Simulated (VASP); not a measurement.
# Ga (I4_1/amd) in VASP: a series of runs, part 2 of 2

VASP 6.6.1. The steps go on from the part before.

## (4) Single point, r2SCAN

This run uses another cell than the first one, of 18.37 Å³/atom.

File POSCAR:

```
Ga
1.0
   -2.5955962697      2.5955962697      1.3629819028
    2.5955962697     -2.5955962697      1.3629819028
    2.5955962697      2.5955962697     -1.3629819028
Ga
2
Direct
    0.0000000000      0.0000000000      0.0000000000
    0.7500000000      0.2500000000      0.5000000000
```

File INCAR.step1:

```
PREC = Accurate
ENCUT = 520
ISMEAR = 0
SIGMA = 0.1
LREAL = F
LASPH = T
NELM = 100
NBANDS = 20
GGA = PE
ALGO = Normal
EDIFF = 1E-4
LWAVE = T
LCHARG = F
```

File INCAR.step2:

```
PREC = Accurate
ENCUT = 520
EDIFF = 1E-7
ISMEAR = 0
SIGMA = 0.1
LREAL = F
LASPH = T
NELM = 100
ALGO = Normal
ISIF = 2
LWAVE = F
LCHARG = T
METAGGA = R2SCAN
LMIXTAU = T
LELF = T
LVHAR = T
NBANDS = 20
ISTART = 1
```

File KPOINTS:

```
Automatic mesh
0
Gamma
  18 18 18
```

Potentials or basis: VASP PAW PBE potentials, release 64 (Ga_d).

The run is started by

```sh
$ cat potpaw_PBE.64/Ga_d/POTCAR > POTCAR
$ cp INCAR.step1 INCAR
$ mpirun -np 1 vasp_std > vasp.out
$ cp INCAR.step2 INCAR
$ mpirun -np 1 vasp_std > vasp.out
```

OUTCAR:

```text
PREC = Accurate
   ENCUT = 520
   EDIFF = 1E-7
   ISMEAR = 0
   LREAL = F
   LASPH = T
   NELM = 100
   ISIF = 2
   METAGGA = R2SCAN
   ISTART = 1

 ion  position               nearest neighbor table
   1  0.000  0.000  0.000-   2 2.68   2 2.68   2 2.68   2 2.68
   2  0.750  0.250  0.500-   1 2.68   1 2.68   1 2.68   1 2.68

  LATTYP: Found a body centered tetragonal cell.
 ALAT       =     5.1911925394
 C/A-ratio  =     0.5251132153

  Lattice vectors:

 A1 = (  -2.5955962697,   2.5955962697,   1.3629819028)
 A2 = (   2.5955962697,  -2.5955962697,   1.3629819028)
 A3 = (   2.5955962697,   2.5955962697,  -1.3629819028)

Analysis of symmetry for initial positions (statically):
=====================================================================
 Subroutine PRICEL returns:
 Original cell was already a primitive cell.

 Routine SETGRP: Setting up the symmetry group for a
 body centered tetragonal supercell.

 Subroutine GETGRP returns: Found 16 space group operations
 (whereof  8 operations were pure point group operations)
 out of a pool of 16 trial point group operations.

[... 160 lines left out ...]
  ---------------------------------------------------
  free energy    TOTEN  =       -22.60430721 eV

  energy without entropy =      -22.60070808  energy(sigma->0) =      -22.60250765

 E-fermi :   5.5340     XC(G=0): -12.1993

 val. band max:        5.5223825202   @ k =  -0.3333   0.5000   0.1667
 cond. band min:       5.5386856355   @ k =  -0.3333   0.4444   0.0556
 fundamental gap:      0.0163031153
 Fermi energy:         5.5339720877

 k-point     1 :       0.0000    0.0000    0.0000
  band No.  band energies     occupation
      1     -10.1726      2.00000
      2     -10.0836      2.00000
      3     -10.0723      2.00000
      4     -10.0631      2.00000
      5      -9.7281      2.00000
      6      -9.7281      2.00000
[... 541 lines left out ...]
     19      15.8478      0.00000
     20      18.3966      0.00000

 [... further k-points ...]

------------------------ aborting loop because EDIFF is reached ----------------------------------------

  FORCE on cell =-STRESS in cart. coord.  units (eV):
  Direction    XX          YY          ZZ          XY          YZ          ZX
  --------------------------------------------------------------------------------------
  -------------------------------------------------------------------------------------
  Total        0.3066609      0.3066609      0.1272869      0.0000000      0.0000000      0.0000000
  in kB       13.3765670     13.3765670      5.5522618      0.0000000      0.0000000      0.0000000
  external PRESSURE =      10.7684653 kB  Pullay stress =       0.0000000 kB

 VOLUME and BASIS-vectors are now :
 -----------------------------------------------------------------------------
  energy-cutoff  :      520.00
  volume of cell :       36.73
      direct lattice vectors                 reciprocal lattice vectors
    -2.595596270  2.595596270  1.362981903     0.000000000  0.192633965  0.366842728
     2.595596270 -2.595596270  1.362981903     0.192633965  0.000000000  0.366842728
     2.595596270  2.595596270 -1.362981903     0.192633965  0.192633965  0.000000000

 POSITION                                       TOTAL-FORCE (eV/Angst)
 -----------------------------------------------------------------------------------
      0.00000      0.00000      0.00000        -0.000000      0.000000     -0.000000
     -0.00000      2.59560      0.68149         0.000000     -0.000000      0.000000
 -----------------------------------------------------------------------------------
    total drift:                                0.000000      0.000000      0.000000

  FREE ENERGIE OF THE ION-ELECTRON SYSTEM (eV)
  ---------------------------------------------------
  free  energy   TOTEN  =       -22.6043072147 eV

  energy  without entropy=      -22.6007080758  energy(sigma->0) =      -22.60250765
```

OUTCAR.step1:

```text
PREC = Accurate
   ENCUT = 520
   ISMEAR = 0
   LREAL = F
   LASPH = T
[... 776 lines left out ...]
 -----------------------------------------------------------------------------------
      0.00000      0.00000      0.00000        -0.000000     -0.000000      0.000000
     -0.00000      2.59560      0.68149         0.000000      0.000000     -0.000000
 -----------------------------------------------------------------------------------
    total drift:                                0.000000      0.000000      0.000000

  FREE ENERGIE OF THE ION-ELECTRON SYSTEM (eV)
  ---------------------------------------------------
  free  energy   TOTEN  =        -5.6718113659 eV

  energy  without entropy=       -5.6681565886  energy(sigma->0) =       -5.66998398
```

Wall time 47 min (1 thread of Intel Xeon 8259CL, shared host); peak memory 0.4 GiB.

What came out:

```
Free energy            : -22.6043 eV
Pressure               : 1.1 GPa
Band gap on the k mesh : zero (bands 13 and 14 overlap by 7.78 eV)
```

Levels at points of the mesh, in eV from the Fermi level:
```csv
k point,band 9,band 10,band 11,band 12,band 13,band 14,band 15,band 16,band 17,band 18
"(0.00, 0.00, 0.00)",-15.16,-15.04,-11.77,-0.71,-0.67,-0.67,4.81,10.54,10.54,12.47
"(0.50, 0.00, 0.00)",-15.15,-15.09,-5.07,-4.46,-0.10,0.58,0.90,4.43,6.46,8.72
"(0.50, 0.50, 0.00)",-15.19,-15.19,-8.79,-8.79,2.67,2.67,4.44,4.44,11.55,11.55
"(0.50, 0.50, 0.50)",-15.25,-15.25,-6.44,-6.44,-4.68,-4.68,9.98,9.98,14.85,14.85
```

Caveat: the PAW data sets were made with another functional, which shifts forces and pressure a little.

## (5) Overview

```tsv
level	cell	k mesh	gap on the mesh (eV)	pressure (GPa)
PBEsol	a = 3.860 Å, angles 97.5, 97.5, 137.8°, 2 atoms	8 × 8 × 8	none	1.0
PBEsol	a = 3.916 Å, angles 97.0, 97.0, 139.3°, 2 atoms	18 × 18 × 18	none	0.1
r2SCAN	a = 3.916 Å, angles 97.0, 97.0, 139.3°, 2 atoms	18 × 18 × 18	none	1.1
```

Alike in all rows: task single point; potentials or basis VASP PAW PBE potentials, release 64 (Ga_d); no spin polarisation; cutoff (eV) 520; smearing gaussian 0.1 eV.

Caveats: the PAW data sets were made with another functional, which shifts forces and pressure a little; the stress differs along the axes, from -4 to 3 GPa (at least some runs).

Absolute energies hang on the potentials; compare differences alone.

The gap in the log of VASP goes by the Fermi energy; the results here count the filled bands.